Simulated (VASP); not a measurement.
## CoO: single point with PBE+U

CoO:

```xyz
4
Lattice="4.2600 2.1300 2.1300 2.1300 4.2600 2.1300 2.1300 2.1300 4.2600" Properties=species:S:1:pos:R:3 pbc="T T T"
Co    0.0091   -0.0177   -0.0230
Co    4.2613    4.2618    4.2779
O     2.1533    2.1477    2.1226
O     6.3968    6.3995    6.3812
```

```
Program             : VASP 6.6.1
Task                : single point
Functional          : PBE
Potentials or basis : VASP PAW PBE potentials, release 64 (Co, O)
Cutoff              : 600 eV
k mesh              : 2 × 2 × 2
Occupations         : fermi-dirac, width 0.1 eV
Spin                : collinear spin, antiferromagnetic start
Starting moments    : [0.89, -0.9, 0.01, -0.01] μB
Hubbard terms       : Co d U = 3.0 eV
```

```yaml
Pressure: 1.2 GPa
Largest_force: 0.365 eV/Å
Band_gap_on_the_k_mesh: 1.96 eV
Net_moment: 0.00 μB per cell
Site_moments: Co +2.60, -2.60; O +0.01, -0.01 μB
Valence_electrons_inside_the_program's_atomic_spheres: Co 7.83, 7.82; O 5.02, 5.01
```

Forces in eV/Å, atoms in the order of the input:
```
Co   0.109  0.290  0.193
Co  -0.018 -0.044 -0.291
O   -0.119 -0.189  0.011
O    0.028 -0.058  0.087
```

Stress tensor (GPa, compression positive):
```
 1.11 -3.91 -3.89
-3.91  1.27 -3.90
-3.89 -3.90  1.19
```

Levels at points of the mesh, in eV from the valence-band top:
Spin up:
```csv
k point,band 13,band 14,band 15,band 16,band 17,band 18
"(0.00, 0.00, 0.00)",-1.41,-1.14,-1.12,2.11,2.24,3.45
"(0.50, 0.00, 0.00)",-1.09,-0.67,-0.36,2.46,3.22,3.28
"(0.00, 0.50, 0.00)",-1.09,-0.67,-0.36,2.46,3.21,3.29
"(0.00, 0.00, 0.50)",-1.08,-0.68,-0.35,2.46,3.22,3.28
"(0.50, 0.50, 0.00)",-1.01,-0.84,0.00,2.47,3.50,3.66
"(0.50, 0.00, 0.50)",-1.01,-0.83,-0.01,2.47,3.50,3.66
"(0.00, 0.50, 0.50)",-1.00,-0.83,-0.03,2.47,3.51,3.66
"(0.50, 0.50, 0.50)",-1.31,-0.34,-0.32,1.96,3.21,3.22
```
Spin down:
| k point | band 11 | band 12 | band 13 | band 14 | band 15 | band 16 | band 17 | band 18 | band 19 | band 20 |
| --- | --- | --- | --- | --- | --- | --- | --- | --- | --- | --- |
| (0.00, 0.00, 0.00) | -1.82 | -1.44 | -1.43 | -1.14 | -1.12 | 2.14 | 2.27 | 3.52 | 3.53 | 6.03 |
| (0.50, 0.00, 0.00) | -2.10 | -1.23 | -1.04 | -0.74 | -0.31 | 2.49 | 3.28 | 3.34 | 7.91 | 8.39 |
| (0.00, 0.50, 0.00) | -2.10 | -1.21 | -1.04 | -0.76 | -0.32 | 2.49 | 3.28 | 3.34 | 7.93 | 8.38 |
| (0.00, 0.00, 0.50) | -2.11 | -1.21 | -1.03 | -0.75 | -0.32 | 2.49 | 3.29 | 3.35 | 7.94 | 8.37 |
| (0.50, 0.50, 0.00) | -2.52 | -1.55 | -1.02 | -0.81 | -0.02 | 2.50 | 3.57 | 3.71 | 6.09 | 7.08 |
| (0.50, 0.00, 0.50) | -2.52 | -1.55 | -1.03 | -0.81 | -0.01 | 2.50 | 3.56 | 3.71 | 6.09 | 7.08 |
| (0.00, 0.50, 0.50) | -2.52 | -1.55 | -1.03 | -0.81 | 0.00 | 2.50 | 3.56 | 3.71 | 6.09 | 7.08 |
| (0.50, 0.50, 0.50) | -2.76 | -1.28 | -1.28 | -0.40 | -0.38 | 2.02 | 3.30 | 3.31 | 4.71 | 5.03 |

Eigenvalues of the final occupation matrices:
```
    site  spin  trace               eigenvalues
site 1 d     1   4.90  0.96 0.96 0.97 1.00 1.00
site 1 d     2   2.32  0.05 0.18 0.18 0.95 0.95
site 2 d     1   2.31  0.05 0.18 0.18 0.95 0.95
site 2 d     2   4.90  0.96 0.96 0.97 1.00 1.00
```

It took 2.9 min on 1 thread of Intel Xeon 8481C, with other jobs on the host, peak memory 0.31 GiB.

Caveat: the k points lie up to 1.22 Å⁻¹ apart, too coarse for converged energies, forces and pressures. A k mesh can miss the band edges.
